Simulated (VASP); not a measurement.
# SnTe in VASP: notebook

Runs on SnTe. Level: PBE. Tasks: single point.

Program: VASP 6.6.1. These are calculated values, not measurements. Logs are shortened: lines on timing, memory, paths and dates and some standing lists are left out, and cuts for length are marked.

### 1 The cell of the first run

It takes space group Fm-3m (No. 225, cubic). The conventional cell has a = 6.573 Å, b = 6.573 Å, c = 6.573 Å, α = 90.00°, β = 90.00°, γ = 90.00°. Sn (site symmetry m-3m) has 6 Te at 3.29 Å within 4.3 Å. Te (site symmetry m-3m) has 6 Sn at 3.29 Å within 4.3 Å.

### 2 Single point, PBE

INCAR reads:

```
SYSTEM = SnTe
PREC = Accurate
ENCUT = 520
EDIFF = 1E-6
ISMEAR = 0
SIGMA = 0.03
LREAL = .FALSE.
LASPH = .TRUE.
NELM = 100
ALGO = Normal
ISIF = 2
LWAVE = .FALSE.
LCHARG = .FALSE.
GGA = PE
NBANDS = 17
```

KPOINTS reads:

```
Automatic mesh
0
G
  10 10 10
  0 0 0
```

POSCAR reads:

```
SnTe
1.0
    0.0000000000      3.2863243794      3.2863243794
    3.2863243794      0.0000000000      3.2863243794
    3.2863243794      3.2863243794      0.0000000000
Sn Te
1 1
Direct
    0.0000000000      0.0000000000      0.0000000000
    0.5000000000      0.5000000000      0.5000000000
```

Potentials or basis: VASP PAW PBE potentials, release 64 (Sn_d, Te).

On the command line:

```console
> cat potpaw_PBE.64/Sn_d/POTCAR potpaw_PBE.64/Te/POTCAR > POTCAR
> mpirun -np 1 vasp_std > vasp.out
```

OUTCAR:

```text
SYSTEM = SnTe
   PREC = Accurate
   ENCUT = 520
   EDIFF = 1E-6
   ISMEAR = 0
   LREAL = .FALSE.
   LASPH = .TRUE.
   NELM = 100
   ISIF = 2
   GGA = PE

 ion  position               nearest neighbor table
   1  0.000  0.000  0.000-   2 3.29   2 3.29   2 3.29   2 3.29   2 3.29   2 3.29
   2  0.500  0.500  0.500-   1 3.29   1 3.29   1 3.29   1 3.29   1 3.29   1 3.29

  LATTYP: Found a face centered cubic cell.
 ALAT       =     6.5726487588

  Lattice vectors:

 A1 = (   0.0000000000,   3.2863243794,   3.2863243794)
 A2 = (   3.2863243794,   0.0000000000,   3.2863243794)
 A3 = (   3.2863243794,   3.2863243794,   0.0000000000)

Analysis of symmetry for initial positions (statically):
=====================================================================
 Subroutine PRICEL returns:
 Original cell was already a primitive cell.

 Routine SETGRP: Setting up the symmetry group for a
 face centered cubic supercell.

 Subroutine GETGRP returns: Found 48 space group operations
 (whereof 48 operations were pure point group operations)
 out of a pool of 48 trial point group operations.

The static configuration has the point symmetry O_h .

Analysis of symmetry for dynamics (positions and initial velocities):
=====================================================================
 Subroutine PRICEL returns:
 Original cell was already a primitive cell.

 Routine SETGRP: Setting up the symmetry group for a
 face centered cubic supercell.

 Subroutine GETGRP returns: Found 48 space group operations
 (whereof 48 operations were pure point group operations)
 out of a pool of 48 trial point group operations.

The dynamic configuration has the point symmetry O_h .

 Subroutine INISYM returns: Found 48 space group operations
 (whereof 48 operations are pure point group operations),
 and found     1 'primitive' translations

----------------------------------------------------------------------------------------

                                     Primitive cell

  volume of cell :      70.9841

  direct lattice vectors                    reciprocal lattice vectors
     0.000000000  3.286324379  3.286324379    -0.152145663  0.152145663  0.152145663
     3.286324379  0.000000000  3.286324379     0.152145663 -0.152145663  0.152145663
     3.286324379  3.286324379  0.000000000     0.152145663  0.152145663 -0.152145663

  length of vectors
     4.647564508  4.647564508  4.647564508     0.263524018  0.263524018  0.263524018

  position of ions in fractional coordinates (direct lattice)
     0.000000000  0.000000000  0.000000000
     0.500000000  0.500000000  0.500000000

  ion indices of the primitive-cell ions
   primitive index   ion index
                 1           1
                 2           2

----------------------------------------------------------------------------------------

 KPOINTS: Automatic mesh

Automatic generation of k-mesh.
 Grid dimensions read from file:
 generate k-points for:   10   10   10

 Generating k-lattice:

  Cartesian coordinates                     Fractional coordinates (reciprocal lattice)
    -0.015214566  0.015214566  0.015214566     0.100000000  0.000000000  0.000000000
     0.015214566 -0.015214566  0.015214566     0.000000000  0.100000000  0.000000000
     0.015214566  0.015214566 -0.015214566     0.000000000  0.000000000  0.100000000

  Length of vectors
     0.026352402  0.026352402  0.026352402

  Shift w.r.t. Gamma in fractional coordinates (k-lattice)
     0.000000000  0.000000000  0.000000000

 Subroutine IBZKPT returns following result:
 ===========================================

 Found     47 irreducible k-points:

 Following reciprocal coordinates:
            Coordinates               Weight
  0.000000  0.000000  0.000000      1.000000
  0.100000  0.000000  0.000000      8.000000
  0.200000  0.000000  0.000000      8.000000
  0.300000  0.000000  0.000000      8.000000
  0.400000  0.000000  0.000000      8.000000
  0.500000  0.000000  0.000000      4.000000
[... 16 lines left out ...]
  0.300000  0.300000  0.000000      6.000000
  0.400000  0.300000  0.000000     24.000000
 [... further k-points ...]
   k-points           NKPTS =     47   k-points in BZ     NKDIM =     47   number of bands    NBANDS=     17
   number of dos      NEDOS =    301   number of ions     NIONS =      2
   total plane-waves  NPLWV =  46656
   dimension x,y,z NGX =    36 NGY =   36 NGZ =   36
   dimension x,y,z NGXF=    72 NGYF=   72 NGZF=   72
   ions per type =               1   1
   NGX,Y,Z   is equivalent  to a cutoff of  12.88, 12.88, 12.88 a.u.
   NGXF,Y,Z  is equivalent  to a cutoff of  25.75, 25.75, 25.75 a.u.
 SYSTEM =  SnTe
   PREC   = accura    normal or accurate (medium, high low for compatibility)
   ISTART =      0    job   : 0-new  1-cont  2-samecut
   ICHARG =      2    charge: 1-file 2-atom 10-const
   ISPIN  =      1    spin polarized calculation?
   LNONCOLLINEAR =      F non collinear calculations
   LSORBIT =      F    spin-orbit coupling
   LASPH  =      T    aspherical Exc in radial PAW
   ENCUT  =  520.0 eV  38.22 Ry    6.18 a.u.   8.64  8.64  8.64*2*pi/ulx,y,z
   NELM   =    100;   NELMIN=  2; NELMDL= -5     # of ELM steps
   EDIFF  = 0.1E-05   stopping-criterion for ELM
   LREAL  =      F    real-space projection
   EDIFFG = 0.1E-04   stopping-criterion for IOM
   NSW    =      0    number of steps for IOM
   IBRION =     -1    ionic relax: 0-MD 1-quasi-New 2-CG
   NFREE  =      0    steps in history (QN), initial steepest desc. (CG)
   ISIF   =      2    stress and relaxation
   ISYM   =      2    0-nonsym 1-usesym 2-fastsym
   POTIM  = 0.5000    time-step for ionic-motion
   TEBEG  =    0.0;   TEEND  =   0.0 temperature during run
   PSTRESS=    0.0 pullay stress
   NELECT =      20.0000    total number of electrons
   NUPDOWN=      -1.0000    fix difference up-down
   EMIN   =  10.00;   EMAX   =-10.00  energy-range for DOS
   EFERMI =   0.00;   METHOD = LEGACY
   ISMEAR =     0;   SIGMA  =   0.03  broadening in eV -4-tet -1-fermi 0-gaus
   EFERMI_NEDOS =   21; number of points for ismear=-14 and -15
   IALGO  =     38    algorithm
   IMIX   =      4    mixing-type and parameters
     AMIX     =   0.40;   BMIX     =  1.00
     AMIX_MAG =   1.60;   BMIX_MAG =  1.00
  volume/ion in A,a.u.               =      35.49       239.51
  Fermi-wavevector in a.u.,A,eV,Ry     =   1.073242  2.028134 15.671854  1.151849
  Thomas-Fermi vector in A             =   2.209036
   LORBIT       =      0    0 simple, 1 ext, 2 COOP (PROOUT), +10 PAW based schemes
   GGA     = PE    functional components
   LHFCALC =     F    Hartree Fock is set to
   AEXX    =    0.0000 exact exchange contribution
   IVDW    =     0    specifies the selected vdW correction
   LEPSILON=     F    determine dielectric tensor
   LRPA    =     F    only Hartree local field effects (RPA)
 non-spin polarized calculation
 Gauss-broadening in eV      SIGMA  =   0.03
  energy-cutoff  :      520.00
  volume of cell :       70.98
 maximum number of plane-waves:      1925
   NGX = 17   NGY = 17   NGZ = 17

 number of electron      19.9999993 magnetization

 Free energy of the ion-electron system (eV)
  ---------------------------------------------------
  ext. energy  EPLUGINS =         0.00000000
  ---------------------------------------------------
  free energy    TOTEN  =        -7.52098729 eV

  energy without entropy =       -7.52098729  energy(sigma->0) =       -7.52098729

 E-fermi :   5.4311     XC(G=0):  -8.9376

 val. band max:        5.3102467069   @ k =   0.5000   0.0000   0.0000
 cond. band min:       5.5544422083   @ k =   0.5000   0.0000   0.0000
 fundamental gap:      0.2441955013
 Fermi energy:         5.4311316605

 k-point     1 :       0.0000    0.0000    0.0000
  band No.  band energies     occupation
      1     -16.4211      2.00000
      2     -16.4211      2.00000
      3     -16.4211      2.00000
      4     -16.4209      2.00000
      5     -16.4209      2.00000
      6      -6.4688      2.00000
[... 9 lines left out ...]
     16      10.4371      0.00000
     17      12.2528      0.00000

 k-point     2 :       0.1000    0.0000    0.0000
  band No.  band energies     occupation
      1     -16.4212      2.00000
      2     -16.4212      2.00000
      3     -16.4210      2.00000
      4     -16.4206      2.00000
      5     -16.4206      2.00000
      6      -6.3999      2.00000
[... 9 lines left out ...]
     16      10.6224      0.00000
     17      12.7966      0.00000

 k-point     3 :       0.2000    0.0000    0.0000
  band No.  band energies     occupation
      1     -16.4220      2.00000
      2     -16.4220      2.00000
      3     -16.4207      2.00000
      4     -16.4196      2.00000
      5     -16.4196      2.00000
      6      -6.2031      2.00000
[... 9 lines left out ...]
     16      11.1486      0.00000
     17      14.0627      0.00000

 k-point     4 :       0.3000    0.0000    0.0000
  band No.  band energies     occupation
      1     -16.4229      2.00000
      2     -16.4229      2.00000
      3     -16.4204      2.00000
      4     -16.4182      2.00000
      5     -16.4182      2.00000
      6      -5.9145      2.00000
[... 9 lines left out ...]
     16      11.9822      0.00000
     17      15.3847      0.00000

 k-point     5 :       0.4000    0.0000    0.0000
  band No.  band energies     occupation
      1     -16.4236      2.00000
      2     -16.4236      2.00000
      3     -16.4201      2.00000
      4     -16.4171      2.00000
      5     -16.4171      2.00000
      6      -5.6214      2.00000
[... 9 lines left out ...]
     16      13.0850      0.00000
     17      14.8375      0.00000

 k-point     6 :       0.5000    0.0000    0.0000
  band No.  band energies     occupation
      1     -16.4239      2.00000
      2     -16.4239      2.00000
      3     -16.4200      2.00000
      4     -16.4167      2.00000
      5     -16.4167      2.00000
      6      -5.4863      2.00000
[... 9 lines left out ...]
     16      14.1849      0.00000
     17      14.1849      0.00000

 k-point     7 :       0.1000    0.1000    0.0000
  band No.  band energies     occupation
      1     -16.4216      2.00000
      2     -16.4213      2.00000
      3     -16.4207      2.00000
      4     -16.4205      2.00000
      5     -16.4205      2.00000
      6      -6.3773      2.00000
[... 9 lines left out ...]
     16      10.9256      0.00000
     17      12.3606      0.00000

 k-point     8 :       0.2000    0.1000    0.0000
  band No.  band energies     occupation
      1     -16.4224      2.00000
      2     -16.4212      2.00000
      3     -16.4210      2.00000
      4     -16.4198      2.00000
      5     -16.4194      2.00000
      6      -6.2240      2.00000
[... 9 lines left out ...]
     16      11.5138      0.00000
     17      13.0147      0.00000
[... 203 lines left out ...]
      1     -16.4254      2.00000
      2     -16.4218      2.00000
      3     -16.4201      2.00000
      4     -16.4174      2.00000
      5     -16.4163      2.00000
      6      -5.4273      2.00000
[... 9 lines left out ...]
     16      14.3545      0.00000
     17      14.8265      0.00000

 k-point    20 :      -0.4000    0.2000    0.0000
  band No.  band energies     occupation
      1     -16.4249      2.00000
      2     -16.4224      2.00000
      3     -16.4192      2.00000
      4     -16.4176      2.00000
      5     -16.4168      2.00000
      6      -5.3886      2.00000
[... 9 lines left out ...]
     16      13.1002      0.00000
     17      15.4306      0.00000

 k-point    21 :      -0.3000    0.2000    0.0000
  band No.  band energies     occupation
      1     -16.4239      2.00000
      2     -16.4227      2.00000
      3     -16.4194      2.00000
      4     -16.4178      2.00000
      5     -16.4176      2.00000
      6      -5.5599      2.00000
[... 9 lines left out ...]
     16      13.2791      0.00000
     17      14.3903      0.00000

 k-point    22 :      -0.2000    0.2000    0.0000
  band No.  band energies     occupation
      1     -16.4228      2.00000
      2     -16.4227      2.00000
      3     -16.4201      2.00000
      4     -16.4189      2.00000
      5     -16.4177      2.00000
      6      -5.8243      2.00000
[... 9 lines left out ...]
     16      13.2636      0.00000
     17      13.7602      0.00000

 k-point    23 :       0.3000    0.3000    0.0000
  band No.  band energies     occupation
      1     -16.4261      2.00000
      2     -16.4224      2.00000
      3     -16.4192      2.00000
      4     -16.4172      2.00000
      5     -16.4172      2.00000
      6      -5.7598      2.00000
[... 9 lines left out ...]
     16      13.6747      0.00000
     17      13.8744      0.00000

 k-point    24 :       0.4000    0.3000    0.0000
  band No.  band energies     occupation
      1     -16.4271      2.00000
      2     -16.4224      2.00000
      3     -16.4193      2.00000
      4     -16.4165      2.00000
      5     -16.4162      2.00000
      6      -5.5540      2.00000
[... 9 lines left out ...]
     16      14.2704      0.00000
     17      14.8366      0.00000

 [... further k-points ...]
[... 5 lines left out ...]
  --------------------------------------------------------------------------------------
  -------------------------------------------------------------------------------------
  Total       -1.1636114     -1.1636114     -1.1636114      0.0000000      0.0000000     -0.0000000
  in kB      -26.2637827    -26.2637827    -26.2637827      0.0000000      0.0000000     -0.0000000
  external PRESSURE =     -26.2637827 kB  Pullay stress =       0.0000000 kB

 VOLUME and BASIS-vectors are now :
 -----------------------------------------------------------------------------
  energy-cutoff  :      520.00
  volume of cell :       70.98
      direct lattice vectors                 reciprocal lattice vectors
     0.000000000  3.286324379  3.286324379    -0.152145663  0.152145663  0.152145663
     3.286324379  0.000000000  3.286324379     0.152145663 -0.152145663  0.152145663
     3.286324379  3.286324379  0.000000000     0.152145663  0.152145663 -0.152145663

 POSITION                                       TOTAL-FORCE (eV/Angst)
 -----------------------------------------------------------------------------------
      0.00000      0.00000      0.00000        -0.000000     -0.000000     -0.000000
      3.28632      3.28632      3.28632         0.000000      0.000000      0.000000
 -----------------------------------------------------------------------------------
    total drift:                               -0.000000      0.000000      0.000000

  FREE ENERGIE OF THE ION-ELECTRON SYSTEM (eV)
  ---------------------------------------------------
  free  energy   TOTEN  =        -7.5209872862 eV

  energy  without entropy=       -7.5209872862  energy(sigma->0) =       -7.52098729
```

Run time: 22 s. Hardware: 1 thread of Intel Xeon 6975P-C (Granite Rapids), shared host; peak memory 0.23 GiB.

Results:

```yaml
Free_energy: -7.5210 eV
Pressure: -2.6 GPa
Band_gap_on_the_k_mesh: 0.24 eV
```

Caveat: semilocal functionals underestimate gaps, and a narrow one can read as zero; spin-orbit coupling is left out, which moves the levels of the heavy elements. A k mesh can miss the band edges.

### 3 Single point, PBE (atoms displaced along a vibrational mode, the cell strained)

INCAR reads:

```
  PREC = Accurate
  ENCUT = 520
  EDIFF = 1E-7
  ISMEAR = 0
  SIGMA = 0.03
  LREAL = F
  LASPH = T
  NELM = 60
  ALGO = Normal
  ISIF = 2
  LWAVE = F
  LCHARG = F
  GGA = PE
  NBANDS = 17
```

KPOINTS reads:

```
regular mesh
0
Gamma
  10 10 10
```

POSCAR reads:

```
SnTe
1.0
    0.0000000000      3.1260158730      3.1260158730
    3.1260158730      0.0000000000      3.1260158730
    3.1260158730      3.1260158730      0.0000000000
Sn Te
1 1
Direct
    0.0086084016     -0.0086084016     -0.0086084016
    0.4919913530      0.5080086470      0.5080086470
```

Potentials or basis: VASP PAW PBE potentials, release 64 (Sn_d, Te).

On the command line:

```console
> cat potpaw_PBE.64/Sn_d/POTCAR potpaw_PBE.64/Te/POTCAR > POTCAR
> mpirun -np 1 vasp_std > vasp.out
```

It took 44 s on 1 thread of Intel Xeon 6975P-C (Granite Rapids), shared host; peak memory 0.27 GiB.

It converged, with:

```yaml
Free_energy: -7.5125 eV
Pressure: 3.7 GPa
Largest_force: 0.080 eV/Å
Band_gap_on_the_k_mesh: 0.31 eV
```

Forces in eV/Å, atoms in the order of the input:
```
Sn   0.080  0.000  0.000
Te  -0.080  0.000  0.000
```

Stress tensor (GPa, compression positive):
```
3.93 0.00 0.00
0.00 3.58 0.00
0.00 0.00 3.58
```

Levels at points of the mesh, in eV from the valence-band top:
| k point | band 8 | band 9 | band 10 | band 11 | band 12 | band 13 |
| --- | --- | --- | --- | --- | --- | --- |
| (0.00, 0.00, 0.00) | -2.16 | -2.12 | -2.12 | 3.39 | 3.39 | 3.50 |
| (0.50, 0.00, 0.00) | -1.85 | -1.80 | 0.00 | 0.31 | 0.42 | 0.49 |
| (0.50, 0.50, 0.00) | -5.67 | -3.78 | -3.78 | 2.10 | 5.16 | 5.17 |
| (0.00, 0.50, 0.50) | -5.52 | -3.79 | -3.79 | 2.16 | 5.13 | 5.13 |

Caveat: the cell differs from its parent crystal (atoms displaced along a vibrational mode, the cell strained); the cell stands under pressure; semilocal functionals underestimate gaps, and a narrow one can read as zero; spin-orbit coupling is left out, which moves the levels of the heavy elements. A k mesh can miss the band edges.

### 4 Single point, PBE (the cell strained)

INCAR reads:

```
SYSTEM = SnTe
ALGO     = Normal         ! electronic algorithm
EDIFF    = 1E-7           ! SCF threshold, eV
ENCUT    = 520            ! plane-wave cutoff, eV
GGA      = PE             ! functional
ISIF     = 2              ! what is computed and relaxed
ISMEAR   = 0              ! smearing method
LASPH    = .TRUE.         ! aspherical terms in the spheres
LCHARG   = .FALSE.        ! write CHGCAR
LREAL    = .FALSE.        ! projectors in reciprocal space
LWAVE    = .FALSE.        ! write WAVECAR
NBANDS   = 17             ! bands
NELM     = 60             ! most SCF steps
PREC     = Accurate       ! precision mode
SIGMA    = 0.03           ! smearing width, eV
```

KPOINTS reads:

```
k-points
0
G
  10 10 10
  0 0 0
```

POSCAR reads:

```
SnTe
1.0
    0.0000000000      3.1260158730      3.1260158730
    3.1260158730      0.0000000000      3.1260158730
    3.1260158730      3.1260158730      0.0000000000
Sn Te
1 1
Direct
    0.0028694672     -0.0028694672     -0.0028694672
    0.4973304510      0.5026695490      0.5026695490
```

On the command line:

```console
> cat potpaw_PBE.64/Sn_d/POTCAR potpaw_PBE.64/Te/POTCAR > POTCAR
> mpirun -np 1 vasp_std > vasp.out
```

Run time: 43 s. Hardware: 1 thread of Intel Xeon 6975P-C (Granite Rapids), shared host; peak memory 0.27 GiB.

It converged, with:

| Quantity | Value |
| --- | --- |
| Free energy | -7.5156 eV |
| Pressure | 3.5 GPa |
| Largest force | 0.017 eV/Å |
| Band gap on the k mesh | 0.19 eV |

Forces in eV/Å, atoms in the order of the input:
```
Sn   0.017  0.000  0.000
Te  -0.017  0.000  0.000
```

Levels at points of the mesh, in eV from the valence-band top:
```
           k point  band 8  band 9  band 10  band 11  band 12  band 13
(0.00, 0.00, 0.00)   -2.20   -2.20    -2.20     3.40     3.40     3.42
(0.50, 0.00, 0.00)   -1.86   -1.85     0.00     0.19     0.34     0.35
(0.50, 0.50, 0.00)   -5.74   -3.85    -3.85     2.09     5.06     5.07
(0.00, 0.50, 0.50)   -5.72   -3.85    -3.85     2.09     5.06     5.06
```

Caveat: the cell differs from its parent crystal (the cell strained); the cell stands under pressure; semilocal functionals underestimate gaps, and a narrow one can read as zero; spin-orbit coupling is left out, which moves the levels of the heavy elements. A k mesh can miss the band edges.

### 5 Overview

```csv
cell,gap on the mesh (eV),pressure (GPa),largest force (eV/Å)
"a = 4.648 Å, angles 60.0°, 2 atoms, atomic positions A",0.24,-2.6,-
"a = 4.421 Å, angles 60.0°, 2 atoms, atomic positions B",0.31,3.7,0.08
"a = 4.421 Å, angles 60.0°, 2 atoms, atomic positions C",0.19,3.5,0.02
```

Alike in all rows: task single point; level PBE; potentials or basis VASP PAW PBE potentials, release 64 (Sn_d, Te); no spin polarisation; k mesh 10 × 10 × 10; cutoff (eV) 520; smearing gaussian 0.03 eV.

Caveats: semilocal functionals underestimate gaps, and a narrow one can read as zero; spin-orbit coupling is left out, which moves the levels of the heavy elements; the cell stands under pressure (at least some runs).

Absolute energies hang on the potentials; compare differences alone.
